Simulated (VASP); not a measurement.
Wanted: the native input for a VASP 6.6.1 run.

```yaml
Task: single point
Functional: PBE
Potentials_or_basis: VASP PAW PBE potentials, release 64 (Ga_d, Si, S)
Cutoff: 500 eV
k_mesh: 4 × 4 × 3
Occupations: gaussian, width 0.15 eV
Spin: no spin polarisation
Dipole_correction: no
Further_INCAR_settings: ALGO = Normal; EDIFF = 1e-06; NBANDS = 26
```

The structure of Ga2SiS lies in POSCAR:

```
Ga2SiS
1.0
    3.7178849468      0.0000000000      0.0000000000
    0.0000000000      3.7178849468      0.0000000000
    0.0000000000      0.0000000000      5.2809994282
Ga Si S
2 1 1
Direct
    0.0000000000      0.0000000000      0.5000000000
    0.5000000000      0.5000000000      0.5000000000
    0.0000000000      0.0000000000      0.0000000000
    0.5000000000      0.5000000000      0.0000000000
```

The cell was generated, and may not be a known phase.

The input as run:

INCAR

```
SYSTEM = Ga2SiS
ALGO = Normal ; EDIFF = 1E-6
ENCUT = 500 ; GGA = PE
GGA_COMPAT = .FALSE. ; ISIF = 2
ISMEAR = 0 ; LASPH = .TRUE.
LCHARG = .FALSE. ; LREAL = .FALSE.
LWAVE = .FALSE. ; NBANDS = 26
NELM = 120 ; PREC = Accurate
SIGMA = 0.15
```

KPOINTS

```
k-points
0
G
  4 4 3
  0 0 0
```

Potentials or basis: VASP PAW PBE potentials, release 64 (Ga_d, Si, S).

The run is started by

```bash
$ cat potpaw_PBE.64/Ga_d/POTCAR potpaw_PBE.64/Si/POTCAR potpaw_PBE.64/S/POTCAR > POTCAR
$ mpirun -np 1 vasp_std > vasp.out
```

Results of the run:

The pressure is 0.1 GPa and the band gap on the k mesh is zero (bands 18 and 19 overlap by 3.41 eV).

Caveat: the k points lie up to 0.42 Å⁻¹ apart, too coarse for converged energies and pressures of a metal.

Wall time 42 s on 1 thread of Intel Xeon 8481C, on a shared host, peak memory 0.18 GiB.
